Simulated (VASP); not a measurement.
# TaAl2 in VASP: further runs, part 3 of 3

VASP 6.6.1.

**5. Relaxation of cell and atoms, PBE**

INCAR reads:

```
SYSTEM = TaAl2
ALGO = Fast
EDIFF = 1E-7
EDIFFG = -0.01
ENCUT = 600
GGA = PE
IBRION = 2
ISIF = 3
ISMEAR = 0
LASPH = .True.
LCHARG = .False.
LREAL = .False.
LWAVE = .False.
NELM = 100
NSW = 100
PREC = Accurate
SIGMA = 0.1
```

KPOINTS reads:

```
k-points
0
Gamma
  16 16 8
  0 0 0
```

POSCAR reads:

```
TaAl2
1.0
    2.8185154503      0.0000000000      0.0000000000
    0.0000000000      2.8185154503      0.0000000000
    0.0000000000      0.0000000000      6.7845095125
Ta Al
1 2
Direct
    0.0000000000      0.0000000000      0.0000000000
    0.5000000000      0.5000000000      0.6919722602
    0.5000000000      0.5000000000      0.3080277398
```

The run is started by

```sh
> cat potpaw_PBE.64/Ta_pv/POTCAR potpaw_PBE.64/Al/POTCAR > POTCAR
> mpirun -np 1 vasp_std > vasp.out
```

Run time: 7.6 min. Hardware: 1 thread of Intel Xeon Platinum 8259CL at 2.50GHz (Skylake/Cascade Lake), shared host; peak memory 0.34 GiB.

Results (log left out):

```yaml
Free_energy: -19.7690 eV
Relaxed_volume: 17.99 Å³/atom
Relaxed_cell: a = 2.827 Å, b = 2.827 Å, c = 6.751 Å, α = 90.00°, β = 90.00°, γ = 90.00°
Space_group_after_relaxing_to_0.05_Å: P4/mmm (No. 123)
Energy_gained_by_relaxing: 1.0 meV/atom
Ionic_steps: 6
Pressure_after_relaxing: 0.0 GPa
Largest_force_after_relaxing: 0.007 eV/Å
```

Forces in eV/Å, atoms in the order of the input:
```
Ta   0.000  0.000  0.000
Al   0.000  0.000 -0.007
Al   0.000  0.000  0.007
```

The path:
```tsv
step	energy change (eV)	largest force (eV/Å)	pressure (GPa)	volume (Å³)
1	0.0000	0.1360	-0.06	53.90
2	-0.0027	0.0568	0.26	53.84
3	-0.0027	0.0560	0.26	53.84
4	-0.0030	0.0156	-0.18	54.06
5	-0.0030	0.0214	-0.12	54.03
6	-0.0030	0.0070	0.05	53.97
```

Final structure:
```cif
data_structure
_symmetry_space_group_name_H-M 'P 1'
_symmetry_Int_Tables_number 1
_cell_length_a 2.8274
_cell_length_b 2.8274
_cell_length_c 6.7509
_cell_angle_alpha 90.000
_cell_angle_beta 90.000
_cell_angle_gamma 90.000
_cell_volume 53.97
loop_
_atom_site_label
_atom_site_type_symbol
_atom_site_fract_x
_atom_site_fract_y
_atom_site_fract_z
_atom_site_occupancy
Ta1 Ta 0.00000 0.00000 0.00000 1
Al1 Al 0.50000 0.50000 0.69365 1
Al2 Al 0.50000 0.50000 0.30635 1
```

Levels at points of the mesh, in eV from the Fermi level:
| k point | band 4 | band 5 | band 6 | band 7 | band 8 | band 9 | band 10 | band 11 | band 12 |
| --- | --- | --- | --- | --- | --- | --- | --- | --- | --- |
| (0.00, 0.00, 0.00) | -9.64 | -6.48 | -5.82 | -2.30 | -1.21 | 2.61 | 2.61 | 3.51 | 5.39 |
| (0.50, 0.00, 0.00) | -5.00 | -4.99 | -4.97 | -1.92 | -1.83 | -0.91 | 1.64 | 1.90 | 3.06 |
| (0.50, 0.50, 0.00) | -4.60 | -2.48 | -2.48 | -0.64 | -0.64 | -0.23 | 0.30 | 2.25 | 4.06 |
| (0.00, 0.00, 0.50) | -8.85 | -8.57 | -3.63 | -2.30 | -1.98 | 2.58 | 2.58 | 3.03 | 5.39 |
| (0.50, 0.00, 0.50) | -5.74 | -4.48 | -3.57 | -3.50 | -1.93 | -1.28 | 1.90 | 3.27 | 3.57 |
| (0.50, 0.50, 0.50) | -4.56 | -2.73 | -2.73 | -0.30 | 0.13 | 0.58 | 0.58 | 1.96 | 1.96 |

Caveat: spin-orbit coupling is left out, which moves the levels of the heavy elements.

**6. Relaxation of cell and atoms, PBE**

INCAR reads:

```
SYSTEM = TaAl2
PREC = Accurate
ENCUT = 600
EDIFF = 1E-6
ISMEAR = 0
SIGMA = 0.2
LREAL = .False.
LASPH = .True.
NELM = 80
ALGO = Fast
ISIF = 3
LWAVE = .False.
LCHARG = .False.
GGA = PE
IBRION = 2
NSW = 80
EDIFFG = -0.025
```

KPOINTS reads:

```
Automatic mesh
0
Gamma
  8 8 2
  0 0 0
```

POSCAR reads:

```
TaAl2
1.0
    2.8420180455      0.0175972808     -0.0073556869
    0.0175972808      2.7463833790      0.0099741067
   -0.0351151054      0.0476151055     13.5954090231
Ta Al
2 4
Direct
   -0.0066838337     -0.0057870338      0.0013269721
   -0.0070786376      0.0000188107      0.5021812495
    0.5035268081      0.5270505728      0.3475572800
    0.4968300866      0.5105180849      0.8482556664
    0.4980363701      0.4924537447      0.1509913845
    0.5153692064      0.4757458207      0.6496874475
```

Potentials or basis: VASP PAW PBE potentials, release 64 (Ta_pv, Al).

The run is started by

```sh
> cat potpaw_PBE.64/Ta_pv/POTCAR potpaw_PBE.64/Al/POTCAR > POTCAR
> mpirun -np 1 vasp_std > vasp.out
```

Wall time 42 min (1 thread of Intel Xeon Platinum 8259CL at 2.50GHz (Skylake/Cascade Lake), shared host); peak memory 0.37 GiB.

It converged, with:

| Quantity | Value |
| --- | --- |
| Free energy | -39.5312 eV |
| Relaxed volume | 17.93 Å³/atom |
| Relaxed cell | a = 2.825 Å, b = 2.826 Å, c = 13.538 Å, α = 89.48°, β = 90.00°, γ = 84.63° |
| Space group after relaxing (to 0.05 Å) | P-1 (No. 2) |
| Energy gained by relaxing | 24.4 meV/atom |
| Ionic steps | 27 |
| Pressure after relaxing | 0.1 GPa |
| Largest force after relaxing | 0.024 eV/Å |
| Band gap on the k mesh | zero (band 17 reaches 8.71 eV, above the bottom of band 18 at 5.06 eV) |

Forces on the atoms (eV/Å):
```
Ta   0.008  0.009 -0.020
Ta   0.013  0.013 -0.009
Al   0.000 -0.012  0.002
Al  -0.003 -0.017  0.008
Al  -0.005  0.005  0.009
Al  -0.014  0.002  0.010
```

The path:
| step | energy change (eV) | largest force (eV/Å) | pressure (GPa) | volume (Å³) |
| --- | --- | --- | --- | --- |
| 1 | 0.0000 | 0.7834 | 2.91 | 106.11 |
| 2 | -0.0923 | 0.1293 | -3.11 | 111.05 |
| 3 | -0.1082 | 0.2528 | -1.56 | 109.60 |
| 4 | -0.1230 | 0.1035 | 0.61 | 107.56 |
| 5 | -0.1241 | 0.1343 | 0.15 | 107.98 |
| 6 | -0.1275 | 0.0705 | 0.05 | 107.96 |
| 7 | -0.1287 | 0.0815 | -0.03 | 107.94 |
| 8 | -0.1308 | 0.0587 | 0.04 | 107.88 |
| 9 | -0.1347 | 0.0991 | 0.25 | 107.67 |
| 10 | -0.1281 | 0.3638 | 0.74 | 107.22 |
| 11 | -0.1351 | 0.1445 | 0.32 | 107.59 |
| 12 | -0.1362 | 0.1510 | 0.23 | 107.67 |
| 13 | -0.1384 | 0.1641 | -0.07 | 107.91 |
| 14 | -0.1378 | 0.1937 | -0.63 | 108.36 |
| 15 | -0.1390 | 0.1752 | -0.30 | 108.09 |
| 16 | -0.1407 | 0.1457 | -0.15 | 107.94 |
| 17 | -0.1429 | 0.0997 | 0.15 | 107.62 |
| 18 | -0.1431 | 0.0947 | 0.31 | 107.47 |
| 19 | -0.1445 | 0.0724 | -0.01 | 107.70 |
| 20 | -0.1447 | 0.0618 | -0.22 | 107.85 |
| 21 | -0.1454 | 0.0476 | -0.02 | 107.66 |
| 22 | -0.1456 | 0.0468 | 0.08 | 107.56 |
| 23 | -0.1459 | 0.0390 | 0.00 | 107.63 |
| 24 | -0.1462 | 0.0393 | -0.15 | 107.76 |
| 25 | -0.1464 | 0.0341 | -0.05 | 107.67 |
| 26 | -0.1465 | 0.0359 | 0.13 | 107.54 |
| 27 | -0.1467 | 0.0237 | 0.07 | 107.60 |

Final structure:
```
Ta Al
1.0
     2.82237    0.13279   -0.00073
     0.13191    2.82248    0.01279
     0.00153    0.06241   13.53775
Ta Al
2 4
Direct
  0.99614 0.99851 0.00012
  0.00240 0.99999 0.50003
  0.50386 0.51066 0.34673
  0.49656 0.50893 0.84672
  0.49580 0.48925 0.15325
  0.50525 0.49266 0.65316
```

Levels at points of the mesh, in eV from the Fermi level:
| k point | band 13 | band 14 | band 15 | band 16 | band 17 | band 18 | band 19 | band 20 | band 21 |
| --- | --- | --- | --- | --- | --- | --- | --- | --- | --- |
| (0.00, 0.00, 0.00) | -2.27 | -2.27 | -2.05 | -1.30 | 2.28 | 2.30 | 2.91 | 2.94 | 2.96 |
| (0.50, 0.00, 0.00) | -3.53 | -2.05 | -1.97 | -1.86 | -1.42 | -0.90 | 1.53 | 2.07 | 2.09 |
| (0.00, 0.50, 0.00) | -3.50 | -2.05 | -1.96 | -1.87 | -1.42 | -0.89 | 1.52 | 2.07 | 2.09 |
| (0.50, 0.50, 0.00) | -1.34 | -0.61 | -0.52 | -0.12 | 0.00 | 0.16 | 0.59 | 1.37 | 1.39 |
| (0.00, 0.00, 0.50) | -2.27 | -2.27 | -1.58 | -1.57 | 2.29 | 2.29 | 2.94 | 2.95 | 3.15 |
| (0.50, 0.00, 0.50) | -2.89 | -2.89 | -1.51 | -1.50 | -1.37 | -1.37 | 2.05 | 2.06 | 2.44 |
| (0.00, 0.50, 0.50) | -2.89 | -2.89 | -1.52 | -1.52 | -1.35 | -1.35 | 2.05 | 2.06 | 2.42 |
| (0.50, 0.50, 0.50) | -0.84 | -0.84 | -0.53 | -0.53 | 0.18 | 0.19 | 0.62 | 0.62 | 2.50 |

Caveat: spin-orbit coupling is left out, which moves the levels of the heavy elements.

**7. The runs side by side**

| task | cell | k mesh | cutoff (eV) | smearing | gap on the mesh (eV) | pressure (GPa) | relaxed volume (Å³/atom) | largest force (eV/Å) |
| --- | --- | --- | --- | --- | --- | --- | --- | --- |
| single point | a = 2.819, b = 2.819, c = 6.785 Å, 3 atoms | 6 × 6 × 4 | 520 | gaussian 0.1 eV | none | 0.0 | - | 0.01 |
| relaxation of cell and atoms | relaxed from a = 2.808, b = 2.808, c = 5.349 Å, 3 atoms | 6 × 6 × 4 | 600 | gaussian 0.1 eV | none | 0.0 | 17.97 | 0.01 |
| single point | a = 2.828, b = 2.828, c = 6.750 Å, 3 atoms | 16 × 16 × 8 | 520 | gaussian 0.1 eV | none | 0.0 | - | - |
| relaxation of cell and atoms | relaxed from a = 2.819, b = 2.819, c = 6.785 Å, 3 atoms | 16 × 16 × 8 | 600 | gaussian 0.1 eV | none | 0.0 | 17.99 | 0.01 |
| relaxation of cell and atoms | relaxed from a = 2.842, b = 2.746, c = 13.596 Å, angles 89.6, 90.3, 89.3°, 6 atoms | 8 × 8 × 2 | 600 | gaussian 0.2 eV | none | 0.1 | 17.93 | 0.02 |

Alike in all rows: level PBE; potentials or basis VASP PAW PBE potentials, release 64 (Ta_pv, Al); no spin polarisation.

Caveats: some runs use coarse meshes; spin-orbit coupling is left out, which moves the levels of the heavy elements; the volume moved by over 15 % at a fixed basis, so the end points are rough (some runs).

Total energies depend on the potentials used, so only differences within one code and one set of settings carry meaning.
